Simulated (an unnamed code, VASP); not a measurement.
H in VASP and in the unnamed code

INCAR

```
PREC = Accurate ; ENCUT = 600
EDIFF = 1E-6 ; ISMEAR = -1
SIGMA = 0.05 ; LREAL = F
LASPH = T ; NELM = 60
ALGO = Normal ; ISIF = 3
LWAVE = F ; LCHARG = F
GGA = PE ; IBRION = 2
NSW = 100 ; EDIFFG = -0.005
```

The input KPOINTS:

```
regular mesh
0
Gamma
  17 17 9
```

Contents of POSCAR:

```
H
1.0
    2.5123336524      0.0000000000      0.0000000000
   -1.2561668262      2.1757447658      0.0000000000
    0.0000000000      0.0000000000      4.0699805169
H
2
Direct
    0.3333333333      0.6666666667      0.2500000000
    0.6666666667      0.3333333333      0.7500000000
```

Input for the unnamed code:

```yaml
crystal:
  lattice:
    - [2.5123336524, 0.0, 0.0]
    - [-1.2561668262, 2.1757447658, 0.0]
    - [0.0, 0.0, 4.0699805169]
  atoms:
    - { symbol: H, position: [0.3333333333, 0.6666666667, 0.25] }
    - { symbol: H, position: [0.6666666667, 0.3333333333, 0.75] }
kpoints:
  mp_grid: { grid: [17, 17, 9] }
scf:
  occupations: { method: fermi_dirac, width: 0.05 }
hamiltonian:
  xc: pbe
  pseudopotentials: { kind: paw }
output:
  forces: true
  stress: true
relax:
  f_tol: 0.005
  max_steps: 80
  cell: {}
```

Alike in both runs: task relaxation of cell and atoms; functional PBE; k mesh 17 × 17 × 9; occupations fermi-dirac, width 0.05 eV; no spin polarisation.

|  | VASP | unnamed code |
| --- | --- | --- |
| version | VASP 6.6.1 | unnamed code |
| potentials or method | VASP PAW PBE potentials, release 64 (H) | PAW with the unnamed code's default frozen-core files, scalar-relativistic |
| plane-wave cutoff (eV) | 600 | 420 |
| valence electrons in the cell | 2 | 2 |

The unnamed code gave:

```
relaxed volume (Å³/atom)                                     : 3.08
relaxed cell length with the largest relative difference (Å) : 1.905
```

**Question.** What did VASP give for the same quantities?

**Answer.** Relaxed volume (Å³/atom): 5.59; relaxed cell length with the largest relative difference (Å): 1.006.

One of these differences is far larger than is usual between the two programs; its cause wasn't traced.

Noted on VASP's run: the volume moved by over 15 %.

How long it took:

|  | VASP | unnamed code |
| --- | --- | --- |
| wall time | not given | 10 s |
| run on | 1 core | 1 thread |
| processor | Intel Xeon 6975P-C (Granite Rapids) | not recorded |
| launch command | `mpirun -np 1 vasp_std > vasp.out` | `dft run input.yaml --threads 1 --pin off --max-ram 2048MiB --backend cpu --events-out ev --progress --plain --runs-dir out` |

Each run was timed once on a shared host, so it is rough. The unnamed code's time covers its whole relaxation, of 24 steps. The unnamed code was a development build. These times show the scale of the cost.
